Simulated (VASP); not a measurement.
# Te (Im-3m) in VASP: notebook

Runs on Te. Level: PBE. Tasks: single point, relaxation of cell and atoms.

Everything below comes from runs of VASP 6.6.1. Logs are shortened: lines on timing, memory, paths and dates and some standing lists are left out, and cuts for length are marked.

**1. The cell of the first run**

It takes space group Im-3m (No. 229, cubic). Conventional cell: a = 3.396 Å, b = 3.396 Å, c = 3.396 Å, α = 90.00°, β = 90.00°, γ = 90.00°. Within 3.9 Å of Te (site symmetry m-3m) lie 14 Te at 2.94 to 3.40 Å.

This isn't the form of Te at room conditions, which is trigonal, of chains.

**2. Single point, PBE**

The input, INCAR:

```
ALGO = Normal
EDIFF = 1E-7
ENCUT = 520
GGA = PE
ISIF = 2
ISMEAR = -1
LASPH = T
LCHARG = T
LELF = T
LREAL = F
LVHAR = T
LWAVE = F
NBANDS = 9
NELM = 60
PREC = Accurate
SIGMA = 0.1
```

The input, KPOINTS:

```
k-points
0
Gamma
  16 16 16
```

The input, POSCAR:

```
Te
1.0
   -1.6977541777      1.6977541777      1.6977541777
    1.6977541777     -1.6977541777      1.6977541777
    1.6977541777      1.6977541777     -1.6977541777
Te
1
Direct
    0.0000000000      0.0000000000      0.0000000000
```

Potentials or basis: VASP PAW PBE potentials, release 64 (Te).

Command:

```bash
cat potpaw_PBE.64/Te/POTCAR > POTCAR
mpirun -np 1 vasp_std > vasp.out
```

OUTCAR:

```text
EDIFF = 1E-7
   ENCUT = 520
   GGA = PE
   ISIF = 2
   ISMEAR = -1
   LASPH = T
   LREAL = F
   NELM = 60
   PREC = Accurate

 ion  position               nearest neighbor table
   1  0.000  0.000  0.000-

  LATTYP: Found a body centered cubic cell.
 ALAT       =     3.3955083554

  Lattice vectors:

 A1 = (  -1.6977541777,   1.6977541777,   1.6977541777)
 A2 = (   1.6977541777,  -1.6977541777,   1.6977541777)
 A3 = (   1.6977541777,   1.6977541777,  -1.6977541777)

Analysis of symmetry for initial positions (statically):
=====================================================================
 Subroutine PRICEL returns:
 Original cell was already a primitive cell.

 Routine SETGRP: Setting up the symmetry group for a
 body centered cubic supercell.

 Subroutine GETGRP returns: Found 48 space group operations
 (whereof 48 operations were pure point group operations)
 out of a pool of 48 trial point group operations.

The static configuration has the point symmetry O_h .

Analysis of symmetry for dynamics (positions and initial velocities):
=====================================================================
 Subroutine PRICEL returns:
 Original cell was already a primitive cell.

 Routine SETGRP: Setting up the symmetry group for a
 body centered cubic supercell.

 Subroutine GETGRP returns: Found 48 space group operations
 (whereof 48 operations were pure point group operations)
 out of a pool of 48 trial point group operations.

The dynamic configuration has the point symmetry O_h .

 Subroutine INISYM returns: Found 48 space group operations
 (whereof 48 operations are pure point group operations),
 and found     1 'primitive' translations

----------------------------------------------------------------------------------------

                                     Primitive cell

  volume of cell :      19.5742

  direct lattice vectors                    reciprocal lattice vectors
    -1.697754178  1.697754178  1.697754178     0.000000000  0.294506712  0.294506712
     1.697754178 -1.697754178  1.697754178     0.294506712  0.000000000  0.294506712
     1.697754178  1.697754178 -1.697754178     0.294506712  0.294506712  0.000000000

  length of vectors
     2.940596495  2.940596495  2.940596495     0.416495386  0.416495386  0.416495386

  position of ions in fractional coordinates (direct lattice)
     0.000000000  0.000000000  0.000000000

[... 71 lines left out ...]
   LSORBIT =      F    spin-orbit coupling
   LASPH  =      T    aspherical Exc in radial PAW
   ENCUT  =  520.0 eV  38.22 Ry    6.18 a.u.   5.47  5.47  5.47*2*pi/ulx,y,z
   NELM   =     60;   NELMIN=  2; NELMDL= -5     # of ELM steps
   EDIFF  = 0.1E-06   stopping-criterion for ELM
   LREAL  =      F    real-space projection
   EDIFFG = 0.1E-05   stopping-criterion for IOM
   NSW    =      0    number of steps for IOM
   IBRION =     -1    ionic relax: 0-MD 1-quasi-New 2-CG
   NFREE  =      0    steps in history (QN), initial steepest desc. (CG)
   ISIF   =      2    stress and relaxation
   ISYM   =      2    0-nonsym 1-usesym 2-fastsym
   POTIM  = 0.5000    time-step for ionic-motion
   TEBEG  =    0.0;   TEEND  =   0.0 temperature during run
   PSTRESS=    0.0 pullay stress
   NELECT =       6.0000    total number of electrons
   NUPDOWN=      -1.0000    fix difference up-down
   EMIN   =  10.00;   EMAX   =-10.00  energy-range for DOS
   EFERMI =   0.00;   METHOD = LEGACY
   ISMEAR =    -1;   SIGMA  =   0.10  broadening in eV -4-tet -1-fermi 0-gaus
   EFERMI_NEDOS =   21; number of points for ismear=-14 and -15
   IALGO  =     38    algorithm
   IMIX   =      4    mixing-type and parameters
     AMIX     =   0.40;   BMIX     =  1.00
     AMIX_MAG =   1.60;   BMIX_MAG =  1.00
  volume/ion in A,a.u.               =      19.57       132.09
  Fermi-wavevector in a.u.,A,eV,Ry     =   1.103817  2.085912 16.577504  1.218412
  Thomas-Fermi vector in A             =   2.240281
   LORBIT       =      0    0 simple, 1 ext, 2 COOP (PROOUT), +10 PAW based schemes
   GGA     = PE    functional components
   LHFCALC =     F    Hartree Fock is set to
   AEXX    =    0.0000 exact exchange contribution
   IVDW    =     0    specifies the selected vdW correction
   LEPSILON=     F    determine dielectric tensor
   LRPA    =     F    only Hartree local field effects (RPA)
 non-spin polarized calculation
  energy-cutoff  :      520.00
  volume of cell :       19.57
 maximum number of plane-waves:       543
 NGX is ok and might be reduce to    24

 number of electron       6.0000001 magnetization

 Free energy of the ion-electron system (eV)
  ---------------------------------------------------
  ext. energy  EPLUGINS =         0.00000000
  ---------------------------------------------------
  free energy    TOTEN  =        -1.87033724 eV

  energy without entropy =       -1.85402461  energy(sigma->0) =       -1.86218093

 E-fermi :  14.1772     XC(G=0): -11.8222

 val. band max:       14.1681627219   @ k =   0.3750   0.1250   0.0625
 cond. band min:      14.1867264054   @ k =   0.2500   0.0625   0.0625
 fundamental gap:      0.0185636835
 Fermi energy:        14.1771503062

 k-point     1 :       0.0000    0.0000    0.0000
  band No.  band energies     occupation
      1      -3.5990      2.00000
      2      19.5663      0.00000
      3      19.5663      0.00000
      4      19.5663      0.00000
      5      24.8782      0.00000
      6      24.8782      0.00000
      7      24.8782      0.00000
      8      25.4487      0.00000
      9      25.4487      0.00000
[... 265 lines left out ...]
 k-point    24 :       0.2500    0.1875    0.0000
  band No.  band energies     occupation
      1       0.2000      2.00000
      2       8.8793      2.00000
      3      11.5803      2.00000
      4      15.9300      0.00000
      5      22.1382      0.00000
      6      23.6015      0.00000
      7      26.5972      0.00000
      8      29.3160      0.00000
      9      30.5662      0.00000

 [... further k-points ...]
[... 5 lines left out ...]
  --------------------------------------------------------------------------------------
  -------------------------------------------------------------------------------------
  Total        6.1138522      6.1138522      6.1138522     -0.0000000      0.0000000     -0.0000000
  in kB      500.4274255    500.4274255    500.4274255     -0.0000000      0.0000000     -0.0000000
  external PRESSURE =     500.4274255 kB  Pullay stress =       0.0000000 kB

 VOLUME and BASIS-vectors are now :
 -----------------------------------------------------------------------------
  energy-cutoff  :      520.00
  volume of cell :       19.57
      direct lattice vectors                 reciprocal lattice vectors
    -1.697754178  1.697754178  1.697754178     0.000000000  0.294506712  0.294506712
     1.697754178 -1.697754178  1.697754178     0.294506712  0.000000000  0.294506712
     1.697754178  1.697754178 -1.697754178     0.294506712  0.294506712  0.000000000

 POSITION                                       TOTAL-FORCE (eV/Angst)
 -----------------------------------------------------------------------------------
      0.00000      0.00000      0.00000         0.000000     -0.000000     -0.000000
 -----------------------------------------------------------------------------------
    total drift:                                0.000000      0.000000      0.000000

  FREE ENERGIE OF THE ION-ELECTRON SYSTEM (eV)
  ---------------------------------------------------
  free  energy   TOTEN  =        -1.8703372419 eV

  energy  without entropy=       -1.8540246128  energy(sigma->0) =       -1.86218093
```

OSZICAR:

```text
N       E                     dE             d eps       ncg     rms          rms(c)
DAV:   1     0.116825342517E+02    0.11683E+02   -0.25151E+03  2618   0.530E+02
DAV:   2    -0.160102000741E+01   -0.13284E+02   -0.12751E+02  3649   0.742E+01
DAV:   3    -0.187484542444E+01   -0.27383E+00   -0.27273E+00  3248   0.101E+01
DAV:   4    -0.187588503585E+01   -0.10396E-02   -0.10395E-02  3596   0.724E-01
DAV:   5    -0.187588953003E+01   -0.44942E-05   -0.44939E-05  3280   0.365E-02    0.130E+01
DAV:   6    -0.187220796850E+01    0.36816E-02   -0.41560E-04  3464   0.145E-01    0.788E+00
DAV:   7    -0.187034559746E+01    0.18624E-02   -0.78380E-04  3399   0.208E-01    0.451E-02
DAV:   8    -0.187033978871E+01    0.58088E-05   -0.15284E-05  3147   0.212E-02    0.232E-02
DAV:   9    -0.187033884021E+01    0.94849E-06   -0.42710E-06  3509   0.112E-02    0.129E-02
DAV:  10    -0.187033694053E+01    0.18997E-05   -0.18944E-07  3288   0.329E-03    0.898E-03
DAV:  11    -0.187033724482E+01   -0.30429E-06   -0.25281E-09  1704   0.369E-04    0.394E-04
DAV:  12    -0.187033724191E+01    0.29065E-08   -0.19221E-10  1539   0.107E-04
   1 F= -.18703372E+01 E0= -.18621809E+01  d E =-.163126E-01
```

stdout:

```text
POSCAR found type information on POSCAR Te
 POSCAR found :  1 types and       1 ions
 scaLAPACK will be used
 LDA part: xc-table for (Slater+PW92), standard interpolation
 POSCAR, INCAR and KPOINTS ok, starting setup
 FFT: planning ... GRIDC
 FFT: planning ... GRID_SOFT
 FFT: planning ... GRID
 WAVECAR not read
 entering main loop
```

Wall time 24 s (1 thread of Intel Xeon 6975P-C (Granite Rapids), shared host); peak memory 0.15 GiB.

Results:

* Free energy: -1.8703 eV
* Pressure: 50.0 GPa
* Band gap on the k mesh: zero (bands 3 and 4 overlap by 11.11 eV)

Levels at points of the mesh, in eV from the Fermi level:
```tsv
k point	band 1	band 2	band 3	band 4	band 5	band 6	band 7
(0.00, 0.00, 0.00)	-17.78	5.39	5.39	5.39	10.70	10.70	10.70
(0.50, 0.00, 0.00)	-12.23	-9.30	0.15	2.66	6.00	6.03	14.49
(0.50, 0.50, 0.50)	-7.45	-4.68	-4.68	-4.68	1.09	1.09	17.86
```

Caveat: the cell stands under pressure; spin-orbit coupling is left out, which moves the levels of the heavy elements.

**3. Relaxation of cell and atoms, PBE, target pressure 50 GPa, at which the enthalpy is minimised**

The input, INCAR:

```
SYSTEM = Te
PREC = Accurate ; ENCUT = 600
EDIFF = 1E-7 ; ISMEAR = -1
SIGMA = 0.1 ; LREAL = .FALSE.
LASPH = .TRUE. ; NELM = 80
ALGO = Normal ; ISIF = 3
LWAVE = .FALSE. ; LCHARG = .FALSE.
GGA = PE ; IBRION = 2
NSW = 60 ; EDIFFG = -0.005
PSTRESS = 500.0
```

The input, KPOINTS:

```
Automatic mesh
0
G
  16 16 16
  0 0 0
```

The input, POSCAR:

```
Te
1.0
   -1.6971143544      1.6971143544      1.6971143544
    1.6971143544     -1.6971143544      1.6971143544
    1.6971143544      1.6971143544     -1.6971143544
Te
1
Direct
    0.0000000000      0.0000000000      0.0000000000
```

Potentials or basis: VASP PAW PBE potentials, release 64 (Te).

Command:

```bash
cat potpaw_PBE.64/Te/POTCAR > POTCAR
mpirun -np 1 vasp_std > vasp.out
```

It took 28 s on 1 thread of Intel Xeon 6975P-C (Granite Rapids), shared host; peak memory 0.16 GiB.

The run converged. Its results:

```yaml
Free_energy: -1.8711 eV
Relaxed_volume: 19.58 Å³/atom
Relaxed_cell: a = 2.941 Å, b = 2.941 Å, c = 2.941 Å, α = 109.47°, β = 109.47°, γ = 109.47°
Space_group_after_relaxing_to_0.1_Å: Im-3m (No. 229)
Energy_change_on_relaxing_the_run_minimises_the_enthalpy: -7.6 meV/atom
Ionic_steps: 3
Pressure_after_relaxing: 50.0 GPa
Band_gap_on_the_k_mesh: zero (bands 3 and 4 overlap by 11.11 eV)
```

The path:
```
step  energy change (eV)  largest force (eV/Å)  pressure (GPa)  volume (Å³)
   1              0.0000                0.0000           50.33        19.55
   2             -0.0349                0.0000           48.88        19.66
   3             -0.0076                0.0000           50.01        19.58
```

Final structure:
```
Te
1.0
    -1.69782    1.69782    1.69782
     1.69782   -1.69782    1.69782
     1.69782    1.69782   -1.69782
Te
1
Cartesian
  1.6978 -1.6978 1.6978
```

Levels at points of the mesh, in eV from the Fermi level:
```csv
k point,band 1,band 2,band 3,band 4,band 5,band 6
"(0.00, 0.00, 0.00)",-17.77,5.39,5.39,5.39,10.70,10.70
"(0.50, 0.00, 0.00)",-12.23,-9.30,0.15,2.66,6.00,6.03
"(0.50, 0.50, 0.50)",-7.45,-4.68,-4.68,-4.68,1.09,1.09
```

Caveat: the cell is relaxed towards a set pressure, so the run minimises the enthalpy, not the energy; spin-orbit coupling is left out, which moves the levels of the heavy elements.

**4. Relaxation of cell and atoms, PBE, target pressure 50 GPa, at which the enthalpy is minimised**

The input, INCAR:

```
PREC = Accurate ; ENCUT = 600
EDIFF = 1E-6 ; ISMEAR = -1
SIGMA = 0.1 ; LREAL = False
LASPH = True ; NELM = 60
ALGO = Normal ; ISIF = 3
LWAVE = False ; LCHARG = False
GGA = PE ; IBRION = 2
NSW = 32 ; EDIFFG = -0.005
PSTRESS = 500.0
```

The input, KPOINTS:

```
regular mesh
0
Gamma
  16 16 16
```

The input, POSCAR:

```
Te
1.0
   -1.6977541777      1.6977541777      1.6977541777
    1.6977541777     -1.6977541777      1.6977541777
    1.6977541777      1.6977541777     -1.6977541777
Te
1
Direct
    0.0000000000      0.0000000000      0.0000000000
```

Command:

```bash
cat potpaw_PBE.64/Te/POTCAR > POTCAR
mpirun -np 1 vasp_std > vasp.out
```

Wall time 18 s (1 thread of Intel Xeon 6975P-C (Granite Rapids), shared host); peak memory 0.15 GiB.

It converged, with:

```
Free energy             : -1.8704 eV
Pressure after relaxing : 50.0 GPa
Band gap on the k mesh  : zero (bands 3 and 4 overlap by 11.11 eV)
```

Final structure:
```
CELL_PARAMETERS angstrom
-1.69775 1.69775 1.69775
1.69775 -1.69775 1.69775
1.69775 1.69775 -1.69775
ATOMIC_POSITIONS crystal
Te 0.00000 0.00000 0.00000
```

Levels at points of the mesh, in eV from the Fermi level:
```tsv
k point	band 1	band 2	band 3	band 4	band 5	band 6	band 7
(0.00, 0.00, 0.00)	-17.78	5.39	5.39	5.39	10.70	10.70	10.70
(0.50, 0.00, 0.00)	-12.23	-9.30	0.15	2.66	6.00	6.03	14.49
(0.50, 0.50, 0.50)	-7.45	-4.68	-4.68	-4.68	1.09	1.09	17.86
```

Caveat: the cell is relaxed towards a set pressure, so the run minimises the enthalpy, not the energy; spin-orbit coupling is left out, which moves the levels of the heavy elements.

**5. Summary**

```tsv
task	cell	cutoff (eV)	gap on the mesh (eV)	pressure (GPa)
single point	a = 2.941 Å, angles 109.5°, 1 atom	520	none	50.0
relaxation of cell and atoms	relaxed to 50 GPa from a = 2.939 Å, angles 109.5°, 1 atom	600	none	50.0
relaxation of cell and atoms	relaxed to 50 GPa from a = 2.941 Å, angles 109.5°, 1 atom	600	none	50.0
```

Alike in all rows: level PBE; potentials or basis VASP PAW PBE potentials, release 64 (Te); no spin polarisation; k mesh 16 × 16 × 16; smearing fermi-dirac 0.1 eV.

Caveats: spin-orbit coupling is left out, which moves the levels of the heavy elements; the cell is relaxed towards a set pressure, so the run minimises the enthalpy, not the energy (at least some runs); the cell stands under pressure (at least some runs).

Total energies depend on the potentials used, so only differences within one code and one set of settings carry meaning.
